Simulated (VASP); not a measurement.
# Ir3C in VASP: a series of runs, part 2 of 3

VASP 6.6.1. Earlier steps stand in the parts before.

## Step 3: Single point, LDA, collinear spin

Contents of INCAR:

```
PREC = Accurate
ENCUT = 520
EDIFF = 1E-6
ISMEAR = 0
SIGMA = 0.1
LREAL = False
LASPH = True
NELM = 150
ALGO = Normal
ISIF = 2
LWAVE = False
LCHARG = True
ISPIN = 2
MAGMOM = 0 0 0 2
LORBIT = 11
LMAXMIX = 4
LDIPOL = True
IDIPOL = 3
DIPOL = 0.5 0.5 0.352
GGA = CA
LELF = True
LVHAR = True
LVACPOTAV = True
NBANDS = 28
```

Contents of KPOINTS:

```
Automatic mesh
0
Gamma
  12 12 1
```

Contents of POSCAR:

```
Ir3C
1.0
    2.6946510889      0.0000000000      0.0000000000
   -1.3473255444      2.3336362973      0.0000000000
    0.0000000000      0.0000000000     21.2769546740
Ir C
3 1
Direct
    0.6666666667      0.3333333333      0.1879968286
    0.3333333333      0.6666666667      0.2885049938
    0.0000000000      0.0000000000      0.3890103072
    0.3333333333     -0.3333333333      0.5408177463
```

Potentials or basis: VASP PAW LDA potentials, release 64 (Ir, C).

Launch:

```
$ cat potpaw_LDA.64/Ir/POTCAR potpaw_LDA.64/C/POTCAR > POTCAR
$ mpirun -np 1 vasp_std > vasp.out
```

OUTCAR:

```text
PREC = Accurate
   ENCUT = 520
   EDIFF = 1E-6
   ISMEAR = 0
   LREAL = False
   LASPH = True
   NELM = 150
   ISIF = 2
   ISPIN = 2
   LORBIT = 11
   GGA = CA

 ion  position               nearest neighbor table
   1  0.667  0.333  0.188-   2 2.64   2 2.64   2 2.64
   2  0.333  0.667  0.289-   3 2.64   3 2.64   3 2.64   1 2.64   1 2.64   1 2.64
   3  0.000  0.000  0.389-   2 2.64   2 2.64   2 2.64
   4  0.333  0.667  0.541-

  LATTYP: Found a hexagonal cell.
 ALAT       =     2.6946510889
 C/A-ratio  =     7.8959961687

  Lattice vectors:

 A1 = (   2.6946510889,   0.0000000000,   0.0000000000)
 A2 = (  -1.3473255444,   2.3336362973,   0.0000000000)
 A3 = (   0.0000000000,   0.0000000000,  21.2769546740)

Analysis of symmetry for initial positions (statically):
=====================================================================
 Subroutine PRICEL returns:
 Original cell was already a primitive cell.

 Routine SETGRP: Setting up the symmetry group for a
 hexagonal supercell.

 Subroutine GETGRP returns: Found  6 space group operations
 (whereof  6 operations were pure point group operations)
 out of a pool of 24 trial point group operations.

The static configuration has the point symmetry C_3v.

Analysis of symmetry for dynamics (positions and initial velocities):
=====================================================================
 Subroutine PRICEL returns:
 Original cell was already a primitive cell.

 Routine SETGRP: Setting up the symmetry group for a
 hexagonal supercell.

 Subroutine GETGRP returns: Found  6 space group operations
 (whereof  6 operations were pure point group operations)
 out of a pool of 24 trial point group operations.

The dynamic configuration has the point symmetry C_3v.

Analysis of structural, dynamic, and magnetic symmetry:
=====================================================================
 Subroutine PRICEL returns:
 Original cell was already a primitive cell.

 Routine SETGRP: Setting up the symmetry group for a
 hexagonal supercell.

 Subroutine GETGRP returns: Found  6 space group operations
 (whereof  6 operations were pure point group operations)
 out of a pool of 24 trial point group operations.

The overall configuration has the point symmetry C_3v.

 Subroutine INISYM returns: Found  6 space group operations
 (whereof  6 operations are pure point group operations),
 and found     1 'primitive' translations

----------------------------------------------------------------------------------------

                                     Primitive cell

  volume of cell :     133.7966

  direct lattice vectors                    reciprocal lattice vectors
     2.694651089  0.000000000  0.000000000     0.371105559  0.214257895  0.000000000
    -1.347325544  2.333636297  0.000000000     0.000000000  0.428515789  0.000000000
     0.000000000  0.000000000 21.276954674     0.000000000  0.000000000  0.046999207

  length of vectors
     2.694651089  2.694651089 21.276954674     0.428515789  0.428515789  0.046999207

[... 78 lines left out ...]
   EDIFF  = 0.1E-05   stopping-criterion for ELM
   LREAL  =      F    real-space projection
   EDIFFG = 0.1E-04   stopping-criterion for IOM
   NSW    =      0    number of steps for IOM
   IBRION =     -1    ionic relax: 0-MD 1-quasi-New 2-CG
   NFREE  =      0    steps in history (QN), initial steepest desc. (CG)
   ISIF   =      2    stress and relaxation
   ISYM   =      2    0-nonsym 1-usesym 2-fastsym
   POTIM  = 0.5000    time-step for ionic-motion
   TEBEG  =    0.0;   TEEND  =   0.0 temperature during run
   PSTRESS=    0.0 pullay stress
   NELECT =      31.0000    total number of electrons
   NUPDOWN=      -1.0000    fix difference up-down
   EMIN   =  10.00;   EMAX   =-10.00  energy-range for DOS
   EFERMI =   0.00;   METHOD = LEGACY
   ISMEAR =     0;   SIGMA  =   0.10  broadening in eV -4-tet -1-fermi 0-gaus
   EFERMI_NEDOS =   21; number of points for ismear=-14 and -15
   IALGO  =     38    algorithm
   IMIX   =      4    mixing-type and parameters
     AMIX     =   0.40;   BMIX     =  1.00
     AMIX_MAG =   1.60;   BMIX_MAG =  1.00
  volume/ion in A,a.u.               =      33.45       225.73
  Fermi-wavevector in a.u.,A,eV,Ry     =   1.005496  1.900112 13.755791  1.011022
  Thomas-Fermi vector in A             =   2.138179
   LORBIT       =     11    0 simple, 1 ext, 2 COOP (PROOUT), +10 PAW based schemes
   GGA     = CA    functional components
   LHFCALC =     F    Hartree Fock is set to
   AEXX    =    0.0000 exact exchange contribution
   IVDW    =     0    specifies the selected vdW correction
   LEPSILON=     F    determine dielectric tensor
   LRPA    =     F    only Hartree local field effects (RPA)
 spin polarized calculation
 Gauss-broadening in eV      SIGMA  =   0.10
  energy-cutoff  :      520.00
  volume of cell :      133.80
 maximum number of plane-waves:      3675
 NGX is ok and might be reduce to    20

 dipolmoment           0.000000      0.000000     -0.023215 electrons x Angstroem

 number of electron      30.9999999 magnetization       0.1262031

 dipolmoment           0.000000      0.000000      0.015773 electrons x Angstroem

 Free energy of the ion-electron system (eV)
  ---------------------------------------------------
  ext. energy  EPLUGINS =         0.00000000
  ---------------------------------------------------
  free energy    TOTEN  =       -32.37582129 eV

  energy without entropy =      -32.35814350  energy(sigma->0) =      -32.36698240

 E-fermi :  -0.0695     XC(G=0):  -6.5360

 val. band max:       -0.1022463063   @ k =   0.2500   0.0833   0.0000
 cond. band min:      -0.0416770146   @ k =   0.0833   0.0833   0.0000
 fundamental gap:      0.0605692917
 Fermi energy:        -0.0694920403

 spin component 1

 k-point     1 :       0.0000    0.0000    0.0000
  band No.  band energies     occupation
      1     -10.6794      1.00000
      2     -10.4730      1.00000
      3      -8.3848      1.00000
      4      -8.1844      1.00000
      5      -4.1919      1.00000
      6      -4.1919      1.00000
[... 559 lines left out ...]
     26      10.3693      0.00000
     27      10.4097      0.00000
 Fermi energy:        -0.0694920403

 spin component 2

 k-point     1 :       0.0000    0.0000    0.0000
  band No.  band energies     occupation
      1     -10.6448      1.00000
      2     -10.3360      1.00000
      3      -8.3860      1.00000
      4      -8.1864      1.00000
      5      -4.1946      1.00000
      6      -4.1946      1.00000
[... 559 lines left out ...]
     26      10.3743      0.00000
     27      10.4117      0.00000
 [bands above 27 left out]

------------------------ aborting loop because EDIFF is reached ----------------------------------------

  FORCE on cell =-STRESS in cart. coord.  units (eV):
  Direction    XX          YY          ZZ          XY          YZ          ZX
  --------------------------------------------------------------------------------------
  -------------------------------------------------------------------------------------
  Total       -6.4133747     -6.4133747     -2.0009640     -0.0000000      0.0000000      0.0000000
  in kB      -76.7983728    -76.7983728    -23.9609852     -0.0000000      0.0000000      0.0000000
  external PRESSURE =     -59.1859103 kB  Pullay stress =       0.0000000 kB

 VOLUME and BASIS-vectors are now :
 -----------------------------------------------------------------------------
  energy-cutoff  :      520.00
  volume of cell :      133.80
      direct lattice vectors                 reciprocal lattice vectors
     2.694651089  0.000000000  0.000000000     0.371105559  0.214257895  0.000000000
    -1.347325544  2.333636297  0.000000000     0.000000000  0.428515789  0.000000000
     0.000000000  0.000000000 21.276954674     0.000000000  0.000000000  0.046999207

 POSITION                                       TOTAL-FORCE (eV/Angst)
 -----------------------------------------------------------------------------------
      1.34733      0.77788      4.00000        -0.000000      0.000000     -0.165584
     -0.00000      1.55576      6.13851        -0.000000      0.000000      0.178209
      0.00000      0.00000      8.27695        -0.000000      0.000000      0.699297
     -0.00000      1.55576     11.50695         0.000000     -0.000000     -0.711923
 -----------------------------------------------------------------------------------
    total drift:                                0.000000     -0.000000      0.000043

  FREE ENERGIE OF THE ION-ELECTRON SYSTEM (eV)
  ---------------------------------------------------
  free  energy   TOTEN  =       -32.3758212947 eV

  energy  without entropy=      -32.3581435020  energy(sigma->0) =      -32.36698240

 vacuum level on the upper side and lower side of the slab         6.092         5.639

 total charge

# of ion       s       p       d       tot
------------------------------------------
    1        0.688   0.620   6.971   8.279
    2        0.694   0.793   7.035   8.522
    3        0.675   0.616   6.972   8.263
    4        1.058   0.848   0.000   1.906
--------------------------------------------------
tot          3.116   2.877  20.978  26.970

 magnetization (x)

# of ion       s       p       d       tot
------------------------------------------
    1       -0.000  -0.000  -0.002  -0.003
    2       -0.000  -0.000  -0.006  -0.006
    3       -0.000  -0.001  -0.010  -0.011
    4        0.006   0.072   0.000   0.079
--------------------------------------------------
tot          0.006   0.071  -0.018   0.058
```

OSZICAR:

```text
N       E                     dE             d eps       ncg     rms          rms(c)
DAV:   1     0.275466116173E+03    0.27547E+03   -0.11997E+04  2128   0.931E+02
DAV:   2    -0.161850935710E+02   -0.29165E+03   -0.24666E+03  2144   0.279E+02
DAV:   3    -0.340405137052E+02   -0.17855E+02   -0.16613E+02  2784   0.751E+01
[... 25 lines left out ...]
DAV:  29    -0.323758105902E+02   -0.49524E-05   -0.13099E-06  1704   0.591E-03    0.819E-03
DAV:  30    -0.323758137162E+02   -0.31260E-05   -0.33960E-06  1704   0.775E-03    0.594E-03
DAV:  31    -0.323758175358E+02   -0.38196E-05   -0.89537E-07  1708   0.556E-03    0.432E-03
DAV:  32    -0.323758205109E+02   -0.29751E-05   -0.82641E-07  1604   0.445E-03    0.171E-03
DAV:  33    -0.323758212947E+02   -0.78380E-06   -0.17754E-07  1712   0.210E-03
   1 F= -.32375821E+02 E0= -.32366982E+02  d E =-.176778E-01  mag=     0.1263
```

Wall time 2.7 min (1 thread of Intel Xeon 6975P-C (Granite Rapids), shared host); peak memory 0.28 GiB.

Results:

```
Free energy                                           : -32.3758 eV
Largest force                                         : 0.712 eV/Å
Net moment                                            : 0.13 μB per cell
Site moments                                          : Ir -0.00, -0.01 (each value once); C +0.08 μB
Valence electrons inside the program's atomic spheres : Ir 8.28, 8.52, 8.26; C 1.91
```

Forces on the atoms (eV/Å):
```
Ir   0.000  0.000 -0.166
Ir   0.000  0.000  0.178
Ir   0.000  0.000  0.699
C    0.000  0.000 -0.712
```

Caveat: spin-orbit coupling is left out, which moves the levels of the heavy elements.

(Continued in part 3 of 3.)
